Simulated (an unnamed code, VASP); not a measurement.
# One calculation of Bi, two programs

```xyz
1
Lattice="-1.9008 1.9008 2.2073 1.9008 -1.9008 2.2073 1.9008 1.9008 -2.2073" Properties=species:S:1:pos:R:3 pbc="T T T"
Bi    0.0000    0.0000    0.0000
```

Alike in both runs: task single point; functional PBEsol; dispersion D3(BJ); k mesh 18 × 18 × 18; occupations gaussian, width 0.15 eV; no spin polarisation.

|  | VASP | unnamed code |
| --- | --- | --- |
| version | VASP 6.6.1 | unnamed code |
| potentials or method | VASP PAW PBE potentials, release 64 (Bi_d) | scalar-relativistic, plane waves, PAW |
| plane-wave cutoff (eV) | 520 | 420 |
| valence electrons in the cell | 15 | 15 |

|  | VASP | unnamed code | unnamed code less VASP |
| --- | --- | --- | --- |
| gap on the k mesh at the Fermi level (eV) | none | none | - |
| pressure (GPa) | -5.7 | -5.7 | +0.04 |
| traceless stress, the component that is largest in VASP (GPa) | -1.19 | -1.20 | -0.008 |

VASP's potentials were made for PBE, not for PBEsol. A gap of «none» marks a metal or a gap that the smearing closes.

Spin-orbit coupling is off throughout.

Time and hardware:

|  | VASP | unnamed code |
| --- | --- | --- |
| wall time | not given | 15 s |
| run on | 1 core | 1 thread |
| processor | Intel Xeon Platinum 8375C (Ice Lake) | Arm Neoverse N1 |
| launch command | `mpirun -np 1 vasp_std > vasp.out` | `dft run input.yaml --threads 1 --pin off --max-ram 2048MiB --backend cpu --events-out ev --progress --plain --runs-dir out` |

Each run was timed once on a host shared with other jobs, which can slow it. A run may also have computed things that aren't shown. The unnamed code was a development build. These times show the scale of the cost.
